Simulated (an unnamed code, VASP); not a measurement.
One calculation of HfO2, two programs

```
Hf O
1.0
    -3.60430    0.00000    0.00000
     0.00000   -3.60430    0.00000
     0.00000    0.00000   12.52793
Hf O
4 8
Direct
  0.50000 0.50000 0.16950
  0.50000 0.50000 0.58968
  0.00000 0.00000 0.37959
  0.00000 0.00000 0.79977
  0.00000 0.50000 0.25070
  0.00000 0.50000 0.67088
  0.50000 0.00000 0.29839
  0.50000 0.00000 0.71857
  0.50000 0.00000 0.08830
  0.50000 0.00000 0.50848
  0.00000 0.50000 0.04061
  0.00000 0.50000 0.46079
```

Alike in both runs: task single point; functional PBE; k mesh 6 × 6 × 2; occupations gaussian, width 0.05 eV; no spin polarisation.

|  | VASP | unnamed code |
| --- | --- | --- |
| version | VASP 6.6.1 | unnamed code |
| potentials or method | VASP PAW PBE potentials, release 64 (Hf_pv, O) | scalar-relativistic, plane waves, PAW |
| plane-wave cutoff (eV) | 520 | 420 |
| valence electrons in the cell | 88 | 152 |

|  | VASP | unnamed code | unnamed code less VASP |
| --- | --- | --- | --- |
| gap on the k mesh at the Fermi level (eV) | none | none | - |
| pressure (GPa) | -7.5 | -5.2 | +2.26 |
| traceless stress, the component that is largest in VASP (GPa) | 4.28 | 4.44 | +0.163 |
| rms of the force components (eV/Å) | 0.801 | 0.813 | +0.0119 |

Atom by atom the forces differ by 0.051 eV/Å (rms over components). A gap of «none» marks a metal or a gap that the smearing closes. The functional is the same, so the differences come from potentials, cutoffs and numerics. VASP's potentials hold 88 valence electrons a cell and the unnamed code's 152, so a difference there can come from the potentials and not from the codes.

Spin-orbit coupling is off throughout.

Time and hardware:

|  | VASP | unnamed code |
| --- | --- | --- |
| wall time | not given | 27 s |
| run on | 1 core | 2 threads |
| processor | AMD EPYC 9R45 (Zen 5) | Arm Neoverse V2 |
| launch command | `mpirun -np 1 vasp_std > vasp.out` | `dft run input.yaml --threads 2 --pin off --max-ram 5120MiB --backend cpu --events-out ev --progress --plain --runs-dir out` |

Each time is that of a single run on a shared host, so it is rough. A run may also have computed things that aren't shown. The unnamed code was a development build. These times show the scale of the cost.
